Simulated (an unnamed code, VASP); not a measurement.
# One calculation of KLi, two programs

Contents of INCAR:

```
ALGO = Normal
DIPOL = 0.5 0.5 0.500
EDIFF = 1E-6
ENCUT = 650
GGA = PE
GGA_COMPAT = False
IDIPOL = 3
ISIF = 2
ISMEAR = 0
LASPH = True
LCHARG = False
LDIPOL = True
LREAL = False
LWAVE = False
NBANDS = 13
NELM = 120
NELMDL = -8
PREC = Accurate
SIGMA = 0.1
```

The input KPOINTS:

```
k-points
0
Gamma
  3 3 1
```

File POSCAR:

```
KLi
1.0
    5.9159923100      0.0000000000      0.0000000000
   -2.9579967700      5.1233999900      0.0000000000
    0.0000000000      0.0000000000     14.0000000000
K Li
1 1
Direct
    0.3333333300      0.6666666700      0.5000000000
    0.0000000000      0.0000000000      0.5000000000
```

Input for the unnamed code:

```yaml
crystal:
  lattice:
    - [5.91599231, 0.0, 0.0]
    - [-2.95799677, 5.12339999, 0.0]
    - [0.0, 0.0, 14.0]
  atoms:
    - { symbol: K, position: [0.33333333, 0.66666667, 0.5] }
    - { symbol: Li, position: [0.0, 0.0, 0.5] }
  periodic: [true, true, false]
basis:
  ecutwfc: 420
kpoints:
  mp_grid: { grid: [3, 3, 1] }
hamiltonian:
  xc: pbe
scf:
  occupations: { method: gaussian, width: 0.1 }
  lower_state_search: "off"
output:
  forces: true
  stress: true
  eigenvalues: true
```

Change from the starting cell: species swapped into a sheet of the HgSb type.

Alike in both runs: task single point; functional PBE; k mesh 3 × 3 × 1; occupations gaussian, width 0.1 eV; no spin polarisation.

|  | VASP | unnamed code |
| --- | --- | --- |
| version | VASP 6.6.1 | unnamed code |
| potentials or method | VASP PAW PBE potentials, release 64 (K_sv, Li_sv), cutoff 650 eV | scalar-relativistic, plane waves, PAW |
| valence electrons in the cell | 12 | 12 |

|  | VASP | unnamed code | unnamed code less VASP |
| --- | --- | --- | --- |
| gap on the k mesh at the Fermi level (eV) | 0.57 | 0.58 | +0.006 |
| least direct gap on the mesh (eV) | 0.57 | 0.58 | +0.006 |

With one functional, cell and mesh, what is left measures potentials, basis and numerics. The unnamed code's warnings: slab cell height set, structure snapped to symmetry.

Time and hardware:

- unnamed code: 3.2 s of wall time on 1 thread of an Arm Neoverse V2, started by `dft run input.yaml --threads 1 --pin off --max-ram 2048MiB --backend cpu --events-out ev --progress --plain --runs-dir out`.

Each run was timed once on a host shared with other jobs, which can slow it. A run may also have computed things that aren't shown. The unnamed code was a development build.
